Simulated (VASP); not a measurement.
# ScAl3N3 (I4mm) in VASP: single point with PBE

Aim: the single point of ScAl3N3 with PBE.

All numbers are computed with VASP 6.6.1; they aren't measurements. Logs are shortened: lines on timing, memory, paths and dates and some standing lists are left out, and cuts for length are marked.

**1. The cell of the first run**

Symmetry: I4mm, No. 107, tetragonal system. The conventional cell has a = 4.341 Å, b = 4.341 Å, c = 7.928 Å, α = 90.00°, β = 90.00°, γ = 90.00°. Sc (site symmetry 4mm) has 5 N at 2.17 to 2.20 Å and 12 Al at 2.87 to 3.07 Å within 3.1 Å. Within 2.6 Å of Al (site symmetry 2mm) lie 4 N at 1.97 to 2.17 Å. Al (site symmetry 4mm) has 5 N at 1.93 to 2.17 Å within 2.6 Å. N (site symmetry 4mm) has 5 Al at 1.93 to 2.17 Å and 1 Sc at 2.20 Å within 2.6 Å. N (site symmetry 2mm) has 4 Al at 1.97 to 2.17 Å and 2 Sc at 2.17 Å within 2.6 Å.

The cell was generated, and may not be a known phase.

**2. Single point, PBE, collinear spin, ferromagnetic start**

The input, INCAR:

```
ALGO     = Normal         # electronic algorithm
EDIFF    = 1E-6           # SCF threshold, eV
ENCUT    = 520            # plane-wave cutoff, eV
GGA      = PE             # functional
ISIF     = 2              # what is computed and relaxed
ISMEAR   = 0              # smearing method
ISPIN    = 2              # spin polarisation
LASPH    = T              # aspherical terms in the spheres
LCHARG   = F              # write CHGCAR
LMAXMIX  = 4              # l up to which the mixer works
LORBIT   = 11             # projections on sites
LREAL    = F              # projectors in reciprocal space
LWAVE    = F              # write WAVECAR
MAGMOM   = 0 0 0 0 1 1 1  # initial moments
NBANDS   = 30             # bands
NELM     = 150            # most SCF steps
PREC     = Accurate       # precision mode
SIGMA    = 0.1            # smearing width, eV
```

The input, KPOINTS:

```
k-points
0
Gamma
  6 6 6
```

The input, POSCAR:

```
ScAl3N3
1.0
   -2.1706986596      2.1706986596      3.9640617258
    2.1706986596     -2.1706986596      3.9640617258
    2.1706986596      2.1706986596     -3.9640617258
Sc Al N
1 3 3
Direct
    0.6979946270      0.6979946270      0.0000000000
    0.9605904050      0.4605904050      0.5000000000
    0.4605904050      0.9605904050      0.5000000000
    0.2191310447      0.2191310447      0.0000000000
    0.9759027996      0.9759027996      0.0000000000
    0.7127330693      0.2127330693      0.5000000000
    0.2127330693      0.7127330693      0.5000000000
```

Potentials or basis: VASP PAW PBE potentials, release 64 (Sc_sv, Al, N).

Command:

```
$ cat potpaw_PBE.64/Sc_sv/POTCAR potpaw_PBE.64/Al/POTCAR potpaw_PBE.64/N/POTCAR > POTCAR
$ mpirun -np 1 vasp_std > vasp.out
```

OUTCAR:

```text
EDIFF = 1E-6
   ENCUT = 520
   GGA = PE
   ISIF = 2
   ISMEAR = 0
   ISPIN = 2
   LASPH = T
   LORBIT = 11
   LREAL = F
   NELM = 150
   PREC = Accurate

 ion  position               nearest neighbor table
   1  0.698  0.698  0.000-   7 2.17   6 2.17   6 2.17   7 2.17   5 2.20   3 2.87   2 2.87   3 2.87
                             2 2.87   3 3.01   2 3.01   2 3.01   3 3.01   4 3.07   4 3.07   4 3.07
   2  0.961  0.461  0.500-   6 1.97   7 2.00   5 2.17   5 2.17   1 2.87   1 2.87   4 2.89   4 2.89
                             4 2.99   4 2.99   1 3.01   1 3.01   3 3.07   3 3.07   3 3.07   3 3.07
   3  0.461  0.961  0.500-   7 1.97   6 2.00   5 2.17   5 2.17   1 2.87   1 2.87   4 2.89   4 2.89
                             4 2.99   4 2.99   1 3.01   1 3.01   2 3.07   2 3.07   2 3.07   2 3.07
   4  0.219  0.219  0.000-   5 1.93   6 2.17   7 2.17   7 2.17   6 2.17   2 2.89   3 2.89   3 2.89
                             2 2.89   3 2.99   2 2.99   3 2.99   2 2.99   1 3.07   1 3.07   1 3.07
   5  0.976  0.976  0.000-   4 1.93   3 2.17   2 2.17   2 2.17   3 2.17   1 2.20
   6  0.713  0.213  0.500-   2 1.97   3 2.00   4 2.17   4 2.17   1 2.17   1 2.17
   7  0.213  0.713  0.500-   3 1.97   2 2.00   4 2.17   4 2.17   1 2.17   1 2.17

  LATTYP: Found a body centered tetragonal cell.
 ALAT       =     4.3413973192
 C/A-ratio  =     1.8261685970

  Lattice vectors:

 A1 = (  -2.1706986596,   2.1706986596,   3.9640617258)
 A2 = (   2.1706986596,  -2.1706986596,   3.9640617258)
 A3 = (   2.1706986596,   2.1706986596,  -3.9640617258)

Analysis of symmetry for initial positions (statically):
=====================================================================
 Subroutine PRICEL returns:
 Original cell was already a primitive cell.

 Routine SETGRP: Setting up the symmetry group for a
 body centered tetragonal supercell.

 Subroutine GETGRP returns: Found  8 space group operations
 (whereof  8 operations were pure point group operations)
 out of a pool of 16 trial point group operations.

The static configuration has the point symmetry C_4v.

Analysis of symmetry for dynamics (positions and initial velocities):
=====================================================================
 Subroutine PRICEL returns:
 Original cell was already a primitive cell.

 Routine SETGRP: Setting up the symmetry group for a
 body centered tetragonal supercell.

 Subroutine GETGRP returns: Found  8 space group operations
 (whereof  8 operations were pure point group operations)
 out of a pool of 16 trial point group operations.

The dynamic configuration has the point symmetry C_4v.

Analysis of structural, dynamic, and magnetic symmetry:
=====================================================================
 Subroutine PRICEL returns:
 Original cell was already a primitive cell.

 Routine SETGRP: Setting up the symmetry group for a
 body centered tetragonal supercell.

 Subroutine GETGRP returns: Found  8 space group operations
 (whereof  8 operations were pure point group operations)
 out of a pool of 16 trial point group operations.

The overall configuration has the point symmetry C_4v.

 Subroutine INISYM returns: Found  8 space group operations
 (whereof  8 operations are pure point group operations),
 and found     1 'primitive' translations

----------------------------------------------------------------------------------------

                                     Primitive cell

  volume of cell :      74.7136

  direct lattice vectors                    reciprocal lattice vectors
    -2.170698660  2.170698660  3.964061726     0.000000000  0.230340585  0.126133253
     2.170698660 -2.170698660  3.964061726     0.230340585  0.000000000  0.126133253
     2.170698660  2.170698660 -3.964061726     0.230340585  0.230340585  0.000000000

  length of vectors
     5.013746175  5.013746175  5.013746175     0.262614514  0.262614514  0.325750780

  position of ions in fractional coordinates (direct lattice)
     0.697994627  0.697994627  0.000000000
     0.960590405  0.460590405  0.500000000
     0.460590405  0.960590405  0.500000000
     0.219131045  0.219131045  0.000000000
     0.975902800  0.975902800  0.000000000
     0.712733069  0.212733069  0.500000000
     0.212733069  0.712733069  0.500000000

[... 67 lines left out ...]
   dimension x,y,z NGXF=    80 NGYF=   80 NGZF=   80
   ions per type =               1   3   3
   NGX,Y,Z   is equivalent  to a cutoff of  13.26, 13.26, 13.26 a.u.
   NGXF,Y,Z  is equivalent  to a cutoff of  26.53, 26.53, 26.53 a.u.
 SYSTEM =  unknown system
   PREC   = accura    normal or accurate (medium, high low for compatibility)
   ISTART =      0    job   : 0-new  1-cont  2-samecut
   ICHARG =      2    charge: 1-file 2-atom 10-const
   ISPIN  =      2    spin polarized calculation?
   LNONCOLLINEAR =      F non collinear calculations
   LSORBIT =      F    spin-orbit coupling
   LASPH  =      T    aspherical Exc in radial PAW
   ENCUT  =  520.0 eV  38.22 Ry    6.18 a.u.   9.32  9.32  9.32*2*pi/ulx,y,z
   NELM   =    150;   NELMIN=  2; NELMDL= -5     # of ELM steps
   EDIFF  = 0.1E-05   stopping-criterion for ELM
   LREAL  =      F    real-space projection
   EDIFFG = 0.1E-04   stopping-criterion for IOM
   NSW    =      0    number of steps for IOM
   IBRION =     -1    ionic relax: 0-MD 1-quasi-New 2-CG
   NFREE  =      0    steps in history (QN), initial steepest desc. (CG)
   ISIF   =      2    stress and relaxation
   ISYM   =      2    0-nonsym 1-usesym 2-fastsym
   POTIM  = 0.5000    time-step for ionic-motion
   TEBEG  =    0.0;   TEEND  =   0.0 temperature during run
   PSTRESS=    0.0 pullay stress
   NELECT =      35.0000    total number of electrons
   NUPDOWN=      -1.0000    fix difference up-down
   EMIN   =  10.00;   EMAX   =-10.00  energy-range for DOS
   EFERMI =   0.00;   METHOD = LEGACY
   ISMEAR =     0;   SIGMA  =   0.10  broadening in eV -4-tet -1-fermi 0-gaus
   EFERMI_NEDOS =   21; number of points for ismear=-14 and -15
   IALGO  =     38    algorithm
   IMIX   =      4    mixing-type and parameters
     AMIX     =   0.40;   BMIX     =  1.00
     AMIX_MAG =   1.60;   BMIX_MAG =  1.00
  volume/ion in A,a.u.               =      10.67        72.03
  Fermi-wavevector in a.u.,A,eV,Ry     =   1.271445  2.402683 21.994814  1.616573
  Thomas-Fermi vector in A             =   2.404378
   LORBIT       =     11    0 simple, 1 ext, 2 COOP (PROOUT), +10 PAW based schemes
   GGA     = PE    functional components
   LHFCALC =     F    Hartree Fock is set to
   AEXX    =    0.0000 exact exchange contribution
   IVDW    =     0    specifies the selected vdW correction
   LEPSILON=     F    determine dielectric tensor
   LRPA    =     F    only Hartree local field effects (RPA)
 spin polarized calculation
 Gauss-broadening in eV      SIGMA  =   0.10
  energy-cutoff  :      520.00
  volume of cell :       74.71
 maximum number of plane-waves:      2038
 NGX is ok and might be reduce to    40

 number of electron      34.9999999 magnetization      -0.0027026

 number of electron      34.9999999 magnetization       0.0000479

 Free energy of the ion-electron system (eV)
  ---------------------------------------------------
  ext. energy  EPLUGINS =         0.00000000
  ---------------------------------------------------
  free energy    TOTEN  =       -48.33081441 eV

  energy without entropy =      -48.31856377  energy(sigma->0) =      -48.32468909

 E-fermi :   9.6453     XC(G=0): -11.5721

 val. band max:        9.5659742132   @ k =   0.3333   0.1667   0.0000
 cond. band min:       9.6466012133   @ k =   0.0000   0.0000   0.0000
 fundamental gap:      0.0806270000
 Fermi energy:         9.6453227897

 spin component 1

 k-point     1 :       0.0000    0.0000    0.0000
  band No.  band energies     occupation
      1     -39.8641      1.00000
      2     -18.6714      1.00000
      3     -18.6714      1.00000
      4     -18.5974      1.00000
      5      -8.2760      1.00000
      6      -6.0389      1.00000
[... 757 lines left out ...]
     28      16.4410      0.00000
     29      17.6665      0.00000

 [... further k-points ...]

 spin component 2

 k-point     1 :       0.0000    0.0000    0.0000
  band No.  band energies     occupation
      1     -39.8641      1.00000
      2     -18.6714      1.00000
      3     -18.6714      1.00000
      4     -18.5974      1.00000
      5      -8.2760      1.00000
      6      -6.0388      1.00000
[... 757 lines left out ...]
     28      16.4410      0.00000
     29      17.6665      0.00000

 [... further k-points ...]

 [bands above 29 left out]

------------------------ aborting loop because EDIFF is reached ----------------------------------------

  FORCE on cell =-STRESS in cart. coord.  units (eV):
  Direction    XX          YY          ZZ          XY          YZ          ZX
  --------------------------------------------------------------------------------------
  -------------------------------------------------------------------------------------
  Total        0.4173370      0.4173370      0.6240611      0.0000000      0.0000000      0.0000000
  in kB        8.9494844      8.9494844     13.3825301      0.0000000      0.0000000      0.0000000
  external PRESSURE =      10.4271663 kB  Pullay stress =       0.0000000 kB

 VOLUME and BASIS-vectors are now :
 -----------------------------------------------------------------------------
  energy-cutoff  :      520.00
  volume of cell :       74.71
      direct lattice vectors                 reciprocal lattice vectors
    -2.170698660  2.170698660  3.964061726     0.000000000  0.230340585  0.126133253
     2.170698660 -2.170698660  3.964061726     0.230340585  0.000000000  0.126133253
     2.170698660  2.170698660 -3.964061726     0.230340585  0.230340585  0.000000000

 POSITION                                       TOTAL-FORCE (eV/Angst)
 -----------------------------------------------------------------------------------
      0.00000      0.00000      5.53379         0.000000      0.000000      0.033168
      0.00000      2.17070      3.65162         0.000000      0.000000     -0.006657
      2.17070      0.00000      3.65162         0.000000      0.000000     -0.006657
      0.00000      0.00000      1.73730        -0.000000     -0.000000      0.038358
      0.00000      0.00000      7.73708        -0.000000     -0.000000     -0.034467
      0.00000      2.17070      1.68657         0.000000      0.000000     -0.011873
      2.17070      0.00000      1.68657         0.000000      0.000000     -0.011873
 -----------------------------------------------------------------------------------
    total drift:                                0.000000      0.000000     -0.000413

  FREE ENERGIE OF THE ION-ELECTRON SYSTEM (eV)
  ---------------------------------------------------
  free  energy   TOTEN  =       -48.3308144090 eV

  energy  without entropy=      -48.3185637694  energy(sigma->0) =      -48.32468909

 total charge

# of ion       s       p       d       tot
------------------------------------------
    1        2.227   6.283   1.273   9.782
    2        0.339   0.374   0.000   0.712
    3        0.339   0.374   0.000   0.712
    4        0.324   0.349   0.000   0.673
    5        1.249   2.491   0.000   3.740
    6        1.241   2.542   0.000   3.783
    7        1.241   2.542   0.000   3.783
--------------------------------------------------
tot          6.960  14.954   1.273  23.186

 magnetization (x)

# of ion       s       p       d       tot
------------------------------------------
    1       -0.000  -0.000  -0.000  -0.000
    2        0.000  -0.000   0.000  -0.000
    3        0.000  -0.000   0.000  -0.000
    4       -0.000  -0.000   0.000  -0.000
    5       -0.000   0.000   0.000   0.000
    6        0.000   0.000   0.000   0.000
    7        0.000   0.000   0.000   0.000
--------------------------------------------------
tot         -0.000   0.000  -0.000   0.000
```

Run time: 94 s. Hardware: 1 thread of Intel Xeon 6975P-C (Granite Rapids), shared host; peak memory 0.34 GiB.

What came out:

| Item | Value |
| --- | --- |
| Free energy | -48.3308 eV |
| Pressure | 1.0 GPa |
| Largest force | 0.038 eV/Å |
| Net moment | 0.00 μB per cell |
| Valence electrons inside the program's atomic spheres | Sc 9.78; Al 0.71, 0.67 (each value once); N 3.74, 3.78 (each value once) |

Forces in eV/Å, atoms in the order of the input:
```
Sc   0.000  0.000  0.033
Al   0.000  0.000 -0.007
Al   0.000  0.000 -0.007
Al   0.000  0.000  0.038
N    0.000  0.000 -0.034
N    0.000  0.000 -0.012
N    0.000  0.000 -0.012
```

Stress tensor (GPa, compression positive):
```
0.89 0.00 0.00
0.00 0.89 0.00
0.00 0.00 1.34
```

Levels at points of the mesh, in eV from the Fermi level:
Spin up:
| k point | band 14 | band 15 | band 16 | band 17 | band 18 | band 19 | band 20 | band 21 |
| --- | --- | --- | --- | --- | --- | --- | --- | --- |
| (0.00, 0.00, 0.00) | -4.44 | -4.19 | -3.13 | -3.13 | 0.00 | 0.84 | 0.84 | 1.51 |
| (0.50, 0.00, 0.00) | -4.33 | -3.68 | -3.49 | -1.83 | -0.63 | 0.36 | 2.29 | 2.55 |
| (0.50, 0.50, 0.00) | -4.75 | -3.66 | -3.29 | -2.96 | 0.94 | 2.22 | 2.28 | 3.50 |
| (0.50, 0.50, 0.50) | -4.01 | -2.95 | -2.95 | -2.00 | 0.16 | 0.16 | 0.54 | 1.74 |
Spin down:
| k point | band 13 | band 14 | band 15 | band 16 | band 17 | band 18 | band 19 | band 20 | band 21 | band 22 |
| --- | --- | --- | --- | --- | --- | --- | --- | --- | --- | --- |
| (0.00, 0.00, 0.00) | -6.03 | -4.44 | -4.19 | -3.13 | -3.13 | 0.00 | 0.84 | 0.84 | 1.51 | 3.63 |
| (0.50, 0.00, 0.00) | -5.24 | -4.33 | -3.68 | -3.49 | -1.83 | -0.63 | 0.36 | 2.29 | 2.55 | 3.05 |
| (0.50, 0.50, 0.00) | -4.99 | -4.75 | -3.66 | -3.29 | -2.96 | 0.94 | 2.22 | 2.28 | 3.50 | 3.53 |
| (0.50, 0.50, 0.50) | -4.01 | -4.01 | -2.95 | -2.95 | -2.00 | 0.16 | 0.16 | 0.54 | 1.74 | 1.74 |
